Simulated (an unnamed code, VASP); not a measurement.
# One calculation of MgF2, two programs

File INCAR:

```
SYSTEM = MgF2
PREC = Accurate
ENCUT = 600
EDIFF = 1E-7
ISMEAR = -1
SIGMA = 0.08
LREAL = .False.
LASPH = .True.
NELM = 120
ALGO = Normal
ISIF = 3
LWAVE = .False.
LCHARG = .False.
GGA = PS
IBRION = 2
NSW = 60
EDIFFG = -0.005
GGA_COMPAT = .False.
NELMIN = 4
```

Contents of KPOINTS:

```
regular mesh
0
Gamma
  7 7 10
  0 0 0
```

The input POSCAR:

```
MgF2
1.0
    4.6931053341      0.0000000000      0.0000000000
    0.0000000000      4.6931053341      0.0000000000
    0.0000000000      0.0000000000      3.0974495205
Mg F
2 4
Direct
    0.0000000000      0.0000000000      0.0000000000
    0.5000000000      0.5000000000      0.5000000000
    0.3050000000      0.3050000000      0.0000000000
    0.6950000000      0.6950000000      0.0000000000
    0.8050000000      0.1950000000      0.5000000000
    0.1950000000      0.8050000000      0.5000000000
```

Input for the unnamed code:

```yaml
crystal:
  lattice:
    - [4.6931053341, 0.0, 0.0]
    - [0.0, 4.6931053341, 0.0]
    - [0.0, 0.0, 3.0974495205]
  atoms:
    - { symbol: Mg, position: [0.0, 0.0, 0.0] }
    - { symbol: Mg, position: [0.5, 0.5, 0.5] }
    - { symbol: F, position: [0.305, 0.305, 0.0] }
    - { symbol: F, position: [0.695, 0.695, 0.0] }
    - { symbol: F, position: [0.805, 0.195, 0.5] }
    - { symbol: F, position: [0.195, 0.805, 0.5] }
kpoints:
  mp_grid: { grid: [7, 7, 10] }
scf:
  occupations: { method: fermi_dirac, width: 0.08 }
hamiltonian:
  xc: pbesol
  pseudopotentials: { kind: paw }
output:
  forces: true
  stress: true
relax:
  f_tol: 0.005
  max_steps: 40
  cell: {}
```

Alike in both runs: task relaxation of cell and atoms; functional PBEsol; k mesh 7 × 7 × 10; occupations fermi-dirac, width 0.08 eV; no spin polarisation.

|  | VASP | unnamed code |
| --- | --- | --- |
| version | VASP 6.6.1 | unnamed code |
| potentials or method | VASP PAW PBE potentials, release 64 (Mg, F) | PAW with the unnamed code's default frozen-core files, scalar-relativistic |
| plane-wave cutoff (eV) | 600 | 420 |
| valence electrons in the cell | 32 | 48 |

The unnamed code gave:

| Property | Result |
| --- | --- |
| relaxed volume (Å³/atom) | 10.99 |
| relaxed length of the cell vector where the two differ most in proportion (Å) | 4.639 |

Question: What did VASP give for the same quantities?

Answer: Relaxed volume (Å³/atom): 10.87; relaxed length of the cell vector where the two differ most in proportion (Å): 4.621.

VASP's potentials were made for PBE, not for PBEsol. VASP's potentials hold 32 valence electrons a cell and the unnamed code's 48, so a difference there can come from the potentials and not from the codes.

Time and hardware:

|  | unnamed code | VASP |
| --- | --- | --- |
| wall time | 21 s | not given |
| run on | 2 threads | 1 core |
| processor | Arm Neoverse V1 | virtual AMD Turin |
| launch command | `dft run input.yaml --threads 2 --pin off --max-ram 5120MiB --backend cpu --events-out ev --progress --plain --runs-dir out` | `mpirun -np 1 vasp_std > vasp.out` |

Each run was timed once on a shared host, so it is rough. The unnamed code's time covers its whole relaxation, of 8 steps. The unnamed code was a development build. These times show the scale of the cost.
